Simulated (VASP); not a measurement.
# BH3 in VASP: single point with PBE+D3(BJ)

Aim: the single point of BH3 with PBE+D3(BJ).

All numbers are computed with VASP 6.6.1; they aren't measurements. Logs are shortened: lines on timing, memory, paths and dates and some standing lists are left out, and cuts for length are marked.

## 1. The cell of the first run

The cell holds a cluster in a box, 4 atoms: a = 7.638 Å, b = 7.638 Å, c = 23.011 Å, α = 90.00°, β = 90.00°, γ = 90.00°.

## 2. Single point, PBE+D3(BJ)

The input, INCAR:

```
SYSTEM = BH3
PREC = Accurate
ENCUT = 420
EDIFF = 1E-6
ISMEAR = 0
SIGMA = 0.05
LREAL = .False.
LASPH = .True.
NELM = 120
ALGO = Normal
ISIF = 2
LWAVE = .False.
LCHARG = .False.
LDIPOL = .True.
IDIPOL = 3
DIPOL = 0.5 0.5 0.595
GGA = PE
IVDW = 12
NBANDS = 11
GGA_COMPAT = .False.
NELMDL = -8
```

The input, KPOINTS:

```
Automatic mesh
0
Gamma
  4 4 1
  0 0 0
```

The input, POSCAR:

```
BH3
1.0
    7.6384202623      0.0000000000      0.0000000000
    0.0000000000      7.6384202623      0.0000000000
    0.0000000000      0.0000000000     23.0107459403
B H
1 3
Direct
   -0.0167512267      0.2896278091      0.5875722352
    0.1232856759      0.3586571187      0.5972089857
    0.8578135083      0.3880955703      0.5858908421
    0.9581015287      0.1476195792      0.6091988327
```

Potentials or basis: VASP PAW PBE potentials, release 64 (B, H).

Launch:

```sh
$ cat potpaw_PBE.64/B/POTCAR potpaw_PBE.64/H/POTCAR > POTCAR
$ mpirun -np 1 vasp_std > vasp.out
```

OUTCAR:

```text
SYSTEM = BH3
   PREC = Accurate
   ENCUT = 420
   EDIFF = 1E-6
   ISMEAR = 0
   LREAL = .False.
   LASPH = .True.
   NELM = 120
   ISIF = 2
   GGA = PE
   IVDW = 12
   NELMDL = -8
 IVDW          = 12

 ion  position               nearest neighbor table
   1  0.983  0.290  0.588-   4 1.21   2 1.21   3 1.22
   2  0.123  0.359  0.597-   1 1.21
   3  0.858  0.388  0.586-   1 1.22
   4  0.958  0.148  0.609-   1 1.21

  LATTYP: Found a simple tetragonal cell.
 ALAT       =     7.6384202623
 C/A-ratio  =     3.0125006415

  Lattice vectors:

 A1 = (   7.6384202623,   0.0000000000,   0.0000000000)
 A2 = (   0.0000000000,   7.6384202623,   0.0000000000)
 A3 = (   0.0000000000,   0.0000000000,  23.0107459403)

Analysis of symmetry for initial positions (statically):
=====================================================================
 Subroutine PRICEL returns:
 Original cell was already a primitive cell.

 Routine SETGRP: Setting up the symmetry group for a
 simple tetragonal supercell.

 Subroutine GETGRP returns: Found  1 space group operations
 (whereof  1 operations were pure point group operations)
 out of a pool of 16 trial point group operations.

The static configuration has the point symmetry C_1 .

Analysis of symmetry for dynamics (positions and initial velocities):
=====================================================================
 Subroutine PRICEL returns:
 Original cell was already a primitive cell.

 Routine SETGRP: Setting up the symmetry group for a
 simple tetragonal supercell.

 Subroutine GETGRP returns: Found  1 space group operations
 (whereof  1 operations were pure point group operations)
 out of a pool of 16 trial point group operations.

The dynamic configuration has the point symmetry C_1 .

 Subroutine INISYM returns: Found  1 space group operations
 (whereof  1 operations are pure point group operations),
 and found     1 'primitive' translations

----------------------------------------------------------------------------------------

                                     Primitive cell

  volume of cell :    1342.5727

  direct lattice vectors                    reciprocal lattice vectors
     7.638420262  0.000000000  0.000000000     0.130917122  0.000000000  0.000000000
     0.000000000  7.638420262  0.000000000     0.000000000  0.130917122  0.000000000
     0.000000000  0.000000000 23.010745940     0.000000000  0.000000000  0.043457957

  length of vectors
     7.638420262  7.638420262 23.010745940     0.130917122  0.130917122  0.043457957

  position of ions in fractional coordinates (direct lattice)
     0.983248773  0.289627809  0.587572235
     0.123285676  0.358657119  0.597208986
     0.857813508  0.388095570  0.585890842
     0.958101529  0.147619579  0.609198833

  ion indices of the primitive-cell ions
   primitive index   ion index
                 1           1
                 2           2
                 3           3
                 4           4

----------------------------------------------------------------------------------------

 KPOINTS: Automatic mesh

Automatic generation of k-mesh.
 Grid dimensions read from file:
 generate k-points for:    4    4    1

 Generating k-lattice:

  Cartesian coordinates                     Fractional coordinates (reciprocal lattice)
     0.032729281  0.000000000  0.000000000     0.250000000  0.000000000  0.000000000
     0.000000000  0.032729281  0.000000000     0.000000000  0.250000000  0.000000000
     0.000000000  0.000000000  0.043457957     0.000000000  0.000000000  1.000000000

  Length of vectors
     0.032729281  0.032729281  0.043457957

  Shift w.r.t. Gamma in fractional coordinates (k-lattice)
     0.000000000  0.000000000  0.000000000

 Subroutine IBZKPT returns following result:
 ===========================================

 Found     10 irreducible k-points:

 Following reciprocal coordinates:
            Coordinates               Weight
  0.000000  0.000000  0.000000      1.000000
  0.250000  0.000000  0.000000      2.000000
  0.000000  0.250000  0.000000      2.000000
  0.500000  0.000000  0.000000      1.000000
  0.000000  0.500000  0.000000      1.000000
  0.250000  0.250000  0.000000      2.000000
 -0.250000  0.250000  0.000000      2.000000
  0.500000  0.250000  0.000000      2.000000
 -0.250000  0.500000  0.000000      2.000000
  0.500000  0.500000  0.000000      1.000000
   k-points           NKPTS =     10   k-points in BZ     NKDIM =     10   number of bands    NBANDS=     11
   number of dos      NEDOS =    301   number of ions     NIONS =      4
   total plane-waves  NPLWV = 466560
   dimension x,y,z NGX =    54 NGY =   54 NGZ =  160
   dimension x,y,z NGXF=   108 NGYF=  108 NGZF=  320
   ions per type =               1   3
   NGX,Y,Z   is equivalent  to a cutoff of  11.75, 11.75, 11.56 a.u.
   NGXF,Y,Z  is equivalent  to a cutoff of  23.51, 23.51, 23.12 a.u.
 SYSTEM =  BH3
   PREC   = accura    normal or accurate (medium, high low for compatibility)
   ISTART =      0    job   : 0-new  1-cont  2-samecut
   ICHARG =      2    charge: 1-file 2-atom 10-const
   ISPIN  =      1    spin polarized calculation?
   LNONCOLLINEAR =      F non collinear calculations
   LSORBIT =      F    spin-orbit coupling
   LASPH  =      T    aspherical Exc in radial PAW
   ENCUT  =  420.0 eV  30.87 Ry    5.56 a.u.  12.76 12.76 38.45*2*pi/ulx,y,z
   NELM   =    120;   NELMIN=  2; NELMDL= -8     # of ELM steps
   EDIFF  = 0.1E-05   stopping-criterion for ELM
   LREAL  =      F    real-space projection
   EDIFFG = 0.1E-04   stopping-criterion for IOM
   NSW    =      0    number of steps for IOM
   IBRION =     -1    ionic relax: 0-MD 1-quasi-New 2-CG
   NFREE  =      0    steps in history (QN), initial steepest desc. (CG)
   ISIF   =      2    stress and relaxation
   ISYM   =      2    0-nonsym 1-usesym 2-fastsym
   POTIM  = 0.5000    time-step for ionic-motion
   TEBEG  =    0.0;   TEEND  =   0.0 temperature during run
   PSTRESS=    0.0 pullay stress
   NELECT =       6.0000    total number of electrons
   NUPDOWN=      -1.0000    fix difference up-down
   EMIN   =  10.00;   EMAX   =-10.00  energy-range for DOS
   EFERMI =   0.00;   METHOD = LEGACY
   ISMEAR =     0;   SIGMA  =   0.05  broadening in eV -4-tet -1-fermi 0-gaus
   EFERMI_NEDOS =   21; number of points for ismear=-14 and -15
   IALGO  =     38    algorithm
   IMIX   =      4    mixing-type and parameters
     AMIX     =   0.40;   BMIX     =  1.00
     AMIX_MAG =   1.60;   BMIX_MAG =  1.00
  volume/ion in A,a.u.               =     335.64      2265.03
  Fermi-wavevector in a.u.,A,eV,Ry     =   0.269658  0.509579  0.989351  0.072715
  Thomas-Fermi vector in A             =   1.107287
   LORBIT       =      0    0 simple, 1 ext, 2 COOP (PROOUT), +10 PAW based schemes
   GGA     = PE    functional components
   LHFCALC =     F    Hartree Fock is set to
   AEXX    =    0.0000 exact exchange contribution
   IVDW    =    12    specifies the selected vdW correction
   LEPSILON=     F    determine dielectric tensor
   LRPA    =     F    only Hartree local field effects (RPA)
 non-spin polarized calculation
 Gauss-broadening in eV      SIGMA  =   0.05
  energy-cutoff  :      420.00
  volume of cell :     1342.57
 maximum number of plane-waves:     26241
 NGX is ok and might be reduce to    54
   NGX = 25   NGY = 25   NGZ = 77

 dipolmoment           0.000000      0.000000     -0.000005 electrons x Angstroem

 number of electron       6.0000001 magnetization

 dipolmoment           0.000000      0.000000      0.088668 electrons x Angstroem

 Free energy of the ion-electron system (eV)
  ---------------------------------------------------
  ext. energy  EPLUGINS =         0.00000000
  ---------------------------------------------------
  free energy    TOTEN  =       -15.55275311 eV

  energy without entropy =      -15.55275311  energy(sigma->0) =      -15.55275311

 E-fermi :  -7.8972     XC(G=0):  -0.5303

 val. band max:       -8.1306090184   @ k =   0.0000   0.0000   0.0000
 cond. band min:      -3.2429936429   @ k =   0.0000   0.0000   0.0000
 fundamental gap:      4.8876153755
 Fermi energy:        -7.8971577467

 k-point     1 :       0.0000    0.0000    0.0000
  band No.  band energies     occupation
      1     -12.4197      2.00000
      2      -8.2082      2.00000
      3      -8.1306      2.00000
      4      -3.2430      0.00000
      5      -0.4655      0.00000
      6       0.0947      0.00000
      7       0.2807      0.00000
      8       0.9410      0.00000
      9       1.0173      0.00000
     10       1.3663      0.00000
     11       2.0188      0.00000

 k-point     2 :       0.2500    0.0000    0.0000
  band No.  band energies     occupation
      1     -12.4194      2.00000
      2      -8.2083      2.00000
      3      -8.1330      2.00000
      4      -3.2398      0.00000
      5      -0.2954      0.00000
      6       0.2548      0.00000
      7       0.4323      0.00000
      8       0.9070      0.00000
      9       1.1036      0.00000
     10       1.1603      0.00000
     11       1.5035      0.00000

 k-point     3 :       0.0000    0.2500    0.0000
  band No.  band energies     occupation
      1     -12.4194      2.00000
      2      -8.2101      2.00000
      3      -8.1309      2.00000
      4      -3.2411      0.00000
      5      -0.2964      0.00000
      6       0.2546      0.00000
      7       0.4306      0.00000
      8       0.9127      0.00000
      9       1.0978      0.00000
     10       1.1556      0.00000
     11       1.4951      0.00000
[... 71 lines left out ...]
 k-point     9 :      -0.2500    0.5000    0.0000
  band No.  band energies     occupation
      1     -12.4189      2.00000
      2      -8.2119      2.00000
      3      -8.1334      2.00000
      4      -3.2363      0.00000
      5       0.3088      0.00000
      6       0.3896      0.00000
      7       0.8794      0.00000
      8       0.8927      0.00000
      9       1.0239      0.00000
     10       1.0485      0.00000
     11       1.3728      0.00000

 k-point    10 :       0.5000    0.5000    0.0000
  band No.  band energies     occupation
      1     -12.4185      2.00000
      2      -8.2119      2.00000
      3      -8.1358      2.00000
      4      -3.2332      0.00000
      5       0.7346      0.00000
      6       0.7537      0.00000
      7       0.7846      0.00000
      8       0.9289      0.00000
      9       1.2996      0.00000
     10       1.3182      0.00000
     11       1.3932      0.00000

------------------------ aborting loop because EDIFF is reached ----------------------------------------

 vacuum level on the upper side and lower side of the slab       (xc-potential included)         0.129        -0.139

 Edisp (eV)   -0.02401

 E8    (eV) :    -0.0063

  FORCE on cell =-STRESS in cart. coord.  units (eV):
  Direction    XX          YY          ZZ          XY          YZ          ZX
  --------------------------------------------------------------------------------------
  -------------------------------------------------------------------------------------
  Total      -0.36740    -0.34601    -0.71872     0.06230    -0.15050     0.05034
  in kB      -0.43845    -0.41292    -0.85769     0.07435    -0.17960     0.06008
  external pressure =       -0.57 kB  Pullay stress =        0.00 kB

 VOLUME and BASIS-vectors are now :
 -----------------------------------------------------------------------------
  energy-cutoff  :      420.00
  volume of cell :     1342.57
      direct lattice vectors                 reciprocal lattice vectors
     7.638420262  0.000000000  0.000000000     0.130917122  0.000000000  0.000000000
     0.000000000  7.638420262  0.000000000     0.000000000  0.130917122  0.000000000
     0.000000000  0.000000000 23.010745940     0.000000000  0.000000000  0.043457957

 POSITION                                       TOTAL-FORCE (eV/Angst)
 -----------------------------------------------------------------------------------
      7.51047      2.21230     13.52048        -0.358534      0.840461      2.518299
      0.94171      2.73957     13.74222         0.019573     -0.290337     -0.845634
      6.55234      2.96444     13.48179         0.228502     -0.349118     -0.828415
      7.31838      1.12758     14.01812         0.110458     -0.201005     -0.844250
 -----------------------------------------------------------------------------------
    total drift:                               -0.000023      0.000203     -0.000016

  FREE ENERGIE OF THE ION-ELECTRON SYSTEM (eV)
  ---------------------------------------------------
  free  energy   TOTEN  =       -15.5767615250 eV

  energy  without entropy=      -15.5767615250  energy(sigma->0) =      -15.57676153

 vacuum level on the upper side and lower side of the slab         0.211        -0.064
```

Wall time 3.6 min (1 thread of Intel Xeon 8481C, shared host); peak memory 0.93 GiB.

Results:

| Quantity | Value |
| --- | --- |
| Free energy | -15.5768 eV |
| Largest force | 2.679 eV/Å |
| Gap between the frontier levels | 4.89 eV |
| Dispersion energy per atom | -0.006 eV |

Forces in eV/Å, atoms in the order of the input:
```
B   -0.359  0.840  2.518
H    0.020 -0.290 -0.846
H    0.229 -0.349 -0.828
H    0.110 -0.201 -0.844
```

Levels at points of the mesh, in eV from the valence-band top:
```tsv
k point	band 1	band 2	band 3	band 4	band 5	band 6	band 7
(0.00, 0.00, 0.00)	-4.29	-0.08	0.00	4.89	7.67	8.23	8.41
(0.50, 0.00, 0.00)	-4.29	-0.08	0.00	4.89	8.27	8.37	8.85
(0.00, 0.50, 0.00)	-4.29	-0.08	0.00	4.89	8.26	8.39	8.85
(0.50, 0.50, 0.00)	-4.29	-0.08	-0.01	4.90	8.87	8.88	8.92
```
